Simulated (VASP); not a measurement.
# LiS4 (P4/mmm) in VASP: a series of runs, part 3 of 3

VASP 6.6.1. The steps go on from the part before.

### 4 Single point, PBE

This run uses another cell than the first one, of 19.75 Å³/atom.

Input file INCAR:

```
  ALGO = Normal
  EDIFF = 1E-7
  ENCUT = 520
  GGA = PE
  ISIF = 2
  ISMEAR = 0
  LASPH = T
  LCHARG = F
  LREAL = F
  LWAVE = F
  NBANDS = 22
  NELM = 100
  PREC = Accurate
  SIGMA = 0.1
```

Input file KPOINTS:

```
k-points
0
Gamma
  4 4 4
```

Input file POSCAR:

```
LiS4
1.0
    4.9666331796      0.0000000000      0.0000000000
    0.0000000000      4.9666331796      0.0000000000
    0.0000000000      0.0000000000      4.0035093687
Li S
1 4
Direct
    0.0000000000      0.0000000000      0.0000000000
    0.2720294505      0.2720294505      0.5000000000
    0.7279705495      0.7279705495      0.5000000000
    0.7279705495      0.2720294505      0.5000000000
    0.2720294505      0.7279705495      0.5000000000
```

Potentials or basis: VASP PAW PBE potentials, release 64 (Li_sv, S).

On the command line:

```console
$ cat potpaw_PBE.64/Li_sv/POTCAR potpaw_PBE.64/S/POTCAR > POTCAR
$ mpirun -np 1 vasp_std > vasp.out
```

OUTCAR:

```text
EDIFF = 1E-7
   ENCUT = 520
   GGA = PE
   ISIF = 2
   ISMEAR = 0
   LASPH = T
   LREAL = F
   NELM = 100
   PREC = Accurate

 ion  position               nearest neighbor table
   1  0.000  0.000  0.000-
   2  0.272  0.272  0.500-   4 2.26   5 2.26   5 2.70   4 2.70
   3  0.728  0.728  0.500-   4 2.26   5 2.26   5 2.70   4 2.70
   4  0.728  0.272  0.500-   2 2.26   3 2.26   2 2.70   3 2.70
   5  0.272  0.728  0.500-   2 2.26   3 2.26   2 2.70   3 2.70

  LATTYP: Found a simple tetragonal cell.
 ALAT       =     4.9666331796
 C/A-ratio  =     0.8060811467

  Lattice vectors:

 A1 = (   4.9666331796,   0.0000000000,   0.0000000000)
 A2 = (   0.0000000000,   4.9666331796,   0.0000000000)
 A3 = (   0.0000000000,   0.0000000000,   4.0035093687)

Analysis of symmetry for initial positions (statically):
=====================================================================
 Subroutine PRICEL returns:
 Original cell was already a primitive cell.

 Routine SETGRP: Setting up the symmetry group for a
 simple tetragonal supercell.

 Subroutine GETGRP returns: Found 16 space group operations
 (whereof 16 operations were pure point group operations)
 out of a pool of 16 trial point group operations.

The static configuration has the point symmetry D_4h.

Analysis of symmetry for dynamics (positions and initial velocities):
=====================================================================
 Subroutine PRICEL returns:
 Original cell was already a primitive cell.

 Routine SETGRP: Setting up the symmetry group for a
 simple tetragonal supercell.

 Subroutine GETGRP returns: Found 16 space group operations
[... 116 lines left out ...]
   EFERMI =   0.00;   METHOD = LEGACY
   ISMEAR =     0;   SIGMA  =   0.10  broadening in eV -4-tet -1-fermi 0-gaus
   EFERMI_NEDOS =   21; number of points for ismear=-14 and -15
   IALGO  =     38    algorithm
   IMIX   =      4    mixing-type and parameters
     AMIX     =   0.40;   BMIX     =  1.00
     AMIX_MAG =   1.60;   BMIX_MAG =  1.00
  volume/ion in A,a.u.               =      19.75       133.29
  Fermi-wavevector in a.u.,A,eV,Ry     =   1.062530  2.007890 15.360561  1.128969
  Thomas-Fermi vector in A             =   2.197984
   LORBIT       =      0    0 simple, 1 ext, 2 COOP (PROOUT), +10 PAW based schemes
   GGA     = PE    functional components
   LHFCALC =     F    Hartree Fock is set to
   AEXX    =    0.0000 exact exchange contribution
   IVDW    =     0    specifies the selected vdW correction
   LEPSILON=     F    determine dielectric tensor
   LRPA    =     F    only Hartree local field effects (RPA)
 non-spin polarized calculation
 Gauss-broadening in eV      SIGMA  =   0.10
  energy-cutoff  :      520.00
  volume of cell :       98.76
 maximum number of plane-waves:      2680
 NGX is ok and might be reduce to    40
   NGX = 19   NGY = 19   NGZ = 15

 number of electron      27.0000003 magnetization

 Free energy of the ion-electron system (eV)
  ---------------------------------------------------
  ext. energy  EPLUGINS =         0.00000000
  ---------------------------------------------------
  free energy    TOTEN  =       -18.92703686 eV

  energy without entropy =      -18.92462052  energy(sigma->0) =      -18.92582869

 E-fermi :   4.3020     XC(G=0):  -8.9664

 val. band max:        4.1817431909   @ k =   0.5000   0.5000   0.0000
 cond. band min:       4.3509816721   @ k =   0.0000   0.0000   0.5000
 fundamental gap:      0.1692384812
 Fermi energy:         4.3019584262

 k-point     1 :       0.0000    0.0000    0.0000
  band No.  band energies     occupation
      1     -42.1330      2.00000
      2     -12.5225      2.00000
      3      -8.8610      2.00000
      4      -8.8610      2.00000
      5      -4.8373      2.00000
      6      -3.7794      2.00000
[... 439 lines left out ...]
     21      12.8392      0.00000
     22      13.6859      0.00000

------------------------ aborting loop because EDIFF is reached ----------------------------------------

  FORCE on cell =-STRESS in cart. coord.  units (eV):
  Direction    XX          YY          ZZ          XY          YZ          ZX
  --------------------------------------------------------------------------------------
  -------------------------------------------------------------------------------------
  Total       -0.1843979     -0.1843979     -0.0577090      0.0000000      0.0000000      0.0000000
  in kB       -2.9915866     -2.9915866     -0.9362435      0.0000000      0.0000000      0.0000000
  external PRESSURE =      -2.3064722 kB  Pullay stress =       0.0000000 kB

 VOLUME and BASIS-vectors are now :
 -----------------------------------------------------------------------------
  energy-cutoff  :      520.00
  volume of cell :       98.76
      direct lattice vectors                 reciprocal lattice vectors
     4.966633180  0.000000000  0.000000000     0.201343639  0.000000000  0.000000000
     0.000000000  4.966633180  0.000000000     0.000000000  0.201343639  0.000000000
     0.000000000  0.000000000  4.003509369     0.000000000  0.000000000  0.249780857

 POSITION                                       TOTAL-FORCE (eV/Angst)
 -----------------------------------------------------------------------------------
      0.00000      0.00000      0.00000        -0.000000      0.000000      0.000000
      1.35107      1.35107      2.00175         0.049420      0.049420     -0.000000
      3.61556      3.61556      2.00175        -0.049420     -0.049420      0.000000
      3.61556      1.35107      2.00175        -0.049420      0.049420     -0.000000
      1.35107      3.61556      2.00175         0.049420     -0.049420      0.000000
 -----------------------------------------------------------------------------------
    total drift:                                0.000000      0.000000      0.000000

  FREE ENERGIE OF THE ION-ELECTRON SYSTEM (eV)
  ---------------------------------------------------
  free  energy   TOTEN  =       -18.9270368643 eV

  energy  without entropy=      -18.9246205151  energy(sigma->0) =      -18.92582869
```

stdout:

```text
POSCAR found type information on POSCAR LiS
 POSCAR found :  2 types and       5 ions
 scaLAPACK will be used
 LDA part: xc-table for (Slater+PW92), standard interpolation
 POSCAR, INCAR and KPOINTS ok, starting setup
 FFT: planning ... GRIDC
 FFT: planning ... GRID_SOFT
 FFT: planning ... GRID
 WAVECAR not read
 entering main loop
```

It took 14 s on 1 thread of Intel Xeon 6975P-C (Granite Rapids), shared host; peak memory 0.2 GiB.

Results:

| Property | Result |
| --- | --- |
| Free energy | -18.9270 eV |
| Largest force | 0.070 eV/Å |
| Band gap on the k mesh | zero (an odd number of electrons rules out a gap without spin polarisation) |

Forces on the atoms (eV/Å):
```
Li   0.000  0.000  0.000
S    0.049  0.049  0.000
S   -0.049 -0.049  0.000
S   -0.049  0.049  0.000
S    0.049 -0.049  0.000
```

Caveat: the k points lie up to 0.39 Å⁻¹ apart, too coarse for converged energies and pressures of a metal; the cutoff is under 1.25 times the usual one of these potentials, so pressure, stress and relaxed cells hold a basis-set (Pulay) error.

### 5 The runs side by side

| task | cell | k mesh | cutoff (eV) | gap on the mesh (eV) | largest force (eV/Å) |
| --- | --- | --- | --- | --- | --- |
| single point | a = 5.008, b = 5.008, c = 3.903 Å, 5 atoms, atomic positions A | 8 × 8 × 10 | 520 | none | 0.07 |
| relaxation of cell and atoms | relaxed from a = 4.967, b = 4.967, c = 4.004 Å, 5 atoms, atomic positions B | 8 × 8 × 10 | 600 | none | - |
| single point | a = 4.967, b = 4.967, c = 4.004 Å, 5 atoms, atomic positions B | 4 × 4 × 4 | 520 | none | 0.07 |

Alike in all rows: level PBE; potentials or basis VASP PAW PBE potentials, release 64 (Li_sv, S); no spin polarisation; smearing gaussian 0.1 eV.

Caveats: some runs use coarse meshes; the cutoff is under 1.25 times the usual one of these potentials, so pressure, stress and relaxed cells hold a basis-set (Pulay) error.

Absolute energies hang on the potentials; compare differences alone.
